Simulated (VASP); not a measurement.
# Pd (Im-3m) in VASP: single point with PBE

Aim: the single point of Pd with PBE.

All numbers are computed with VASP 6.6.1; they aren't measurements. Logs are shortened: lines on timing, memory, paths and dates and some standing lists are left out, and cuts for length are marked.

## Step 1: The cell of the first run

The structure is cubic, space group Im-3m (No. 229). Conventional cell: a = 3.139 Å, b = 3.139 Å, c = 3.139 Å, α = 90.00°, β = 90.00°, γ = 90.00°. Pd (site symmetry m-3m) has 14 Pd at 2.72 to 3.14 Å within 3.6 Å.

This isn't the form of Pd at room conditions, which is fcc.

## Step 2: Single point, PBE (15.47 Å³/atom)

Contents of INCAR:

```
SYSTEM = Pd
  PREC = Accurate
  ENCUT = 500
  EDIFF = 1E-6
  ISMEAR = -1
  SIGMA = 0.08
  LREAL = .FALSE.
  LASPH = .TRUE.
  NELM = 120
  ALGO = Normal
  ISIF = 2
  LWAVE = .FALSE.
  LCHARG = .FALSE.
  GGA = PE
  NBANDS = 11
  GGA_COMPAT = .FALSE.
```

Contents of KPOINTS:

```
Automatic mesh
0
G
  19 19 19
  0 0 0
```

Contents of POSCAR:

```
Pd
1.0
   -1.5696456926      1.5696456926      1.5696456926
    1.5696456926     -1.5696456926      1.5696456926
    1.5696456926      1.5696456926     -1.5696456926
Pd
1
Direct
    0.0000000000      0.0000000000      0.0000000000
```

Potentials or basis: VASP PAW PBE potentials, release 64 (Pd).

The run is started by

```
cat potpaw_PBE.64/Pd/POTCAR > POTCAR
mpirun -np 1 vasp_std > vasp.out
```

OUTCAR:

```text
SYSTEM = Pd
   PREC = Accurate
   ENCUT = 500
   EDIFF = 1E-6
   ISMEAR = -1
   LREAL = .FALSE.
   LASPH = .TRUE.
   NELM = 120
   ISIF = 2
   GGA = PE

 ion  position               nearest neighbor table
   1  0.000  0.000  0.000-

  LATTYP: Found a body centered cubic cell.
 ALAT       =     3.1392913852

  Lattice vectors:

 A1 = (  -1.5696456926,   1.5696456926,   1.5696456926)
 A2 = (   1.5696456926,  -1.5696456926,   1.5696456926)
 A3 = (   1.5696456926,   1.5696456926,  -1.5696456926)

Analysis of symmetry for initial positions (statically):
=====================================================================
 Subroutine PRICEL returns:
 Original cell was already a primitive cell.

 Routine SETGRP: Setting up the symmetry group for a
 body centered cubic supercell.

 Subroutine GETGRP returns: Found 48 space group operations
 (whereof 48 operations were pure point group operations)
 out of a pool of 48 trial point group operations.

The static configuration has the point symmetry O_h .

Analysis of symmetry for dynamics (positions and initial velocities):
=====================================================================
 Subroutine PRICEL returns:
 Original cell was already a primitive cell.

 Routine SETGRP: Setting up the symmetry group for a
 body centered cubic supercell.

 Subroutine GETGRP returns: Found 48 space group operations
 (whereof 48 operations were pure point group operations)
 out of a pool of 48 trial point group operations.

The dynamic configuration has the point symmetry O_h .

 Subroutine INISYM returns: Found 48 space group operations
 (whereof 48 operations are pure point group operations),
 and found     1 'primitive' translations

----------------------------------------------------------------------------------------

                                     Primitive cell

  volume of cell :      15.4691

  direct lattice vectors                    reciprocal lattice vectors
    -1.569645693  1.569645693  1.569645693     0.000000000  0.318543224  0.318543224
     1.569645693 -1.569645693  1.569645693     0.318543224  0.000000000  0.318543224
     1.569645693  1.569645693 -1.569645693     0.318543224  0.318543224  0.000000000

  length of vectors
     2.718706089  2.718706089  2.718706089     0.450488148  0.450488148  0.450488148

  position of ions in fractional coordinates (direct lattice)
[... 80 lines left out ...]
   NSW    =      0    number of steps for IOM
   IBRION =     -1    ionic relax: 0-MD 1-quasi-New 2-CG
   NFREE  =      0    steps in history (QN), initial steepest desc. (CG)
   ISIF   =      2    stress and relaxation
   ISYM   =      2    0-nonsym 1-usesym 2-fastsym
   POTIM  = 0.5000    time-step for ionic-motion
   TEBEG  =    0.0;   TEEND  =   0.0 temperature during run
   PSTRESS=    0.0 pullay stress
   NELECT =      10.0000    total number of electrons
   NUPDOWN=      -1.0000    fix difference up-down
   EMIN   =  10.00;   EMAX   =-10.00  energy-range for DOS
   EFERMI =   0.00;   METHOD = LEGACY
   ISMEAR =    -1;   SIGMA  =   0.08  broadening in eV -4-tet -1-fermi 0-gaus
   EFERMI_NEDOS =   21; number of points for ismear=-14 and -15
   IALGO  =     38    algorithm
   IMIX   =      4    mixing-type and parameters
     AMIX     =   0.40;   BMIX     =  1.00
     AMIX_MAG =   1.60;   BMIX_MAG =  1.00
  volume/ion in A,a.u.               =      15.47       104.39
  Fermi-wavevector in a.u.,A,eV,Ry     =   1.415533  2.674969 27.262435  2.003732
  Thomas-Fermi vector in A             =   2.536961
   LORBIT       =      0    0 simple, 1 ext, 2 COOP (PROOUT), +10 PAW based schemes
   GGA     = PE    functional components
   LHFCALC =     F    Hartree Fock is set to
   AEXX    =    0.0000 exact exchange contribution
   IVDW    =     0    specifies the selected vdW correction
   LEPSILON=     F    determine dielectric tensor
   LRPA    =     F    only Hartree local field effects (RPA)
 non-spin polarized calculation
  energy-cutoff  :      500.00
  volume of cell :       15.47
 maximum number of plane-waves:       406
   NGX =  9   NGY =  9   NGZ =  9

 number of electron      10.0000005 magnetization

 Free energy of the ion-electron system (eV)
  ---------------------------------------------------
  ext. energy  EPLUGINS =         0.00000000
  ---------------------------------------------------
  free energy    TOTEN  =        -5.18589082 eV

  energy without entropy =       -5.15672994  energy(sigma->0) =       -5.17131038

 E-fermi :   9.0074     XC(G=0): -12.8838

 val. band max:        9.0063377289   @ k =  -0.2632   0.2632   0.1579
 cond. band min:       9.0107848777   @ k =  -0.2105   0.2105   0.2105
 fundamental gap:      0.0044471488
 Fermi energy:         9.0073923873

 k-point     1 :       0.0000    0.0000    0.0000
  band No.  band energies     occupation
      1       2.2320      2.00000
      2       6.2556      2.00000
      3       6.2556      2.00000
      4       6.2556      2.00000
      5       8.1115      1.99997
      6       8.1115      1.99997
      7      28.2847      0.00000
      8      28.2847      0.00000
      9      28.2847      0.00000
     10      35.9389      0.00000
     11      36.3558      0.00000
[... 309 lines left out ...]
 k-point    24 :       0.3158    0.1053    0.0000
  band No.  band energies     occupation
      1       4.4279      2.00000
      2       5.3636      2.00000
      3       7.2661      2.00000
      4       7.9162      2.00000
      5       8.4480      1.99816
      6       9.9732      0.00001
      7      19.7113      0.00000
      8      24.2304      0.00000
      9      26.7264      0.00000
     10      31.8724      0.00000
     11      35.1271      0.00000

 [... further k-points ...]

------------------------ aborting loop because EDIFF is reached ----------------------------------------

  FORCE on cell =-STRESS in cart. coord.  units (eV):
  Direction    XX          YY          ZZ          XY          YZ          ZX
  --------------------------------------------------------------------------------------
  -------------------------------------------------------------------------------------
  Total       -0.0261076     -0.0261076     -0.0261076      0.0000000     -0.0000000     -0.0000000
  in kB       -2.7040399     -2.7040399     -2.7040399      0.0000000     -0.0000000     -0.0000000
  external PRESSURE =      -2.7040399 kB  Pullay stress =       0.0000000 kB

 VOLUME and BASIS-vectors are now :
 -----------------------------------------------------------------------------
  energy-cutoff  :      500.00
  volume of cell :       15.47
      direct lattice vectors                 reciprocal lattice vectors
    -1.569645693  1.569645693  1.569645693     0.000000000  0.318543224  0.318543224
     1.569645693 -1.569645693  1.569645693     0.318543224  0.000000000  0.318543224
     1.569645693  1.569645693 -1.569645693     0.318543224  0.318543224  0.000000000

 POSITION                                       TOTAL-FORCE (eV/Angst)
 -----------------------------------------------------------------------------------
      0.00000      0.00000      0.00000         0.000000      0.000000     -0.000000
 -----------------------------------------------------------------------------------
    total drift:                                0.000000      0.000000      0.000000

  FREE ENERGIE OF THE ION-ELECTRON SYSTEM (eV)
  ---------------------------------------------------
  free  energy   TOTEN  =        -5.1858908217 eV

  energy  without entropy=       -5.1567299390  energy(sigma->0) =       -5.17131038
```

OSZICAR:

```text
N       E                     dE             d eps       ncg     rms          rms(c)
DAV:   1     0.415736375231E+02    0.41574E+02   -0.50117E+03  4856   0.823E+02
DAV:   2    -0.487898982693E+01   -0.46453E+02   -0.44988E+02  5448   0.179E+02
DAV:   3    -0.543388064036E+01   -0.55489E+00   -0.55280E+00  5779   0.208E+01
DAV:   4    -0.543658653802E+01   -0.27059E-02   -0.27056E-02  5838   0.155E+00
DAV:   5    -0.543661801466E+01   -0.31477E-04   -0.31475E-04  6227   0.147E-01    0.669E+00
DAV:   6    -0.519657867548E+01    0.24004E+00   -0.10323E+00  5890   0.814E+00    0.330E+00
DAV:   7    -0.518888660985E+01    0.76921E-02   -0.70025E-03  6175   0.673E-01    0.179E+00
DAV:   8    -0.518588672530E+01    0.29999E-02   -0.95649E-04  5990   0.225E-01    0.530E-02
DAV:   9    -0.518588728296E+01   -0.55766E-06   -0.11325E-05  6260   0.294E-02    0.147E-02
DAV:  10    -0.518589102002E+01   -0.37371E-05   -0.17818E-06  6025   0.128E-02    0.273E-03
DAV:  11    -0.518589082171E+01    0.19832E-06   -0.14797E-08  3845   0.108E-03
   1 F= -.51858908E+01 E0= -.51713104E+01  d E =-.291609E-01
```

stdout:

```text
POSCAR found type information on POSCAR Pd
 POSCAR found :  1 types and       1 ions
 scaLAPACK will be used
 LDA part: xc-table for (Slater+PW92), standard interpolation
 POSCAR, INCAR and KPOINTS ok, starting setup
 FFT: planning ... GRIDC
 FFT: planning ... GRID_SOFT
 FFT: planning ... GRID
 WAVECAR not read
 entering main loop
```

Wall time 21 s (1 thread of Intel Xeon (Emerald Rapids), shared host); peak memory 0.15 GiB.

Results:

```yaml
Free_energy: -5.1859 eV
Pressure: -0.3 GPa
Band_gap_on_the_k_mesh: zero (bands 5 and 6 overlap by 1.50 eV)
```

Levels at points of the mesh, in eV from the Fermi level:
```
           k point  band 1  band 2  band 3  band 4  band 5  band 6  band 7  band 8  band 9  band 10
(0.00, 0.00, 0.00)   -6.78   -2.75   -2.75   -2.75   -0.90   -0.90   19.28   19.28   19.28    26.93
```
